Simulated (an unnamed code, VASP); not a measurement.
## One calculation of MoSeS, two programs

```
S Mo Se
1.0
     3.18745    0.00000    0.00000
    -1.59373    2.76041    0.00000
     0.00000    0.00000   24.60000
S Mo Se
1 1 1
Direct
  0.66667 0.33333 0.30817
  0.33333 0.66667 0.37022
  0.66667 0.33333 0.43938
```

Alike in both runs: task single point; functional PBEsol; dispersion D4; k mesh 12 × 12 × 1; occupations gaussian, width 0.04 eV; no spin polarisation.

```csv
,VASP,unnamed code
version,VASP 6.6.1,unnamed code
potentials or method,"VASP PAW PBE potentials, release 64 (S, Mo_sv, Se), cutoff 400 eV","scalar-relativistic, plane waves, PAW"
valence electrons in the cell,26,36
```

VASP gave:

```
gap on the k mesh at the Fermi level (eV) : 1.74
least direct gap on the mesh (eV)         : 1.76
rms of the force components (eV/Å)        : 0.015
```

Question: What did the unnamed code give for the same quantities?

Answer: gap on the k mesh at the Fermi level (eV): 1.73; least direct gap on the mesh (eV): 1.75; rms of the force components (eV/Å): 0.009.

VASP's potentials were made for PBE, not for PBEsol, and the unnamed code warns of the same on its side. Atom by atom the forces differ by 0.022 eV/Å (rms over components). VASP's potentials hold 26 valence electrons a cell and the unnamed code's 36, so a difference there can come from the potentials and not from the codes.

Run times:

- unnamed code: 5.6 s of wall time on 2 threads of an AMD EPYC 7R32 (Zen 2), started by `dft run input.yaml --threads 2 --pin off --max-ram 5120MiB --backend cpu --events-out ev --progress --plain --runs-dir out`.

Each run was timed once on a host shared with other jobs, which can slow it. A run may also have computed things that aren't shown. The unnamed code was a development build.
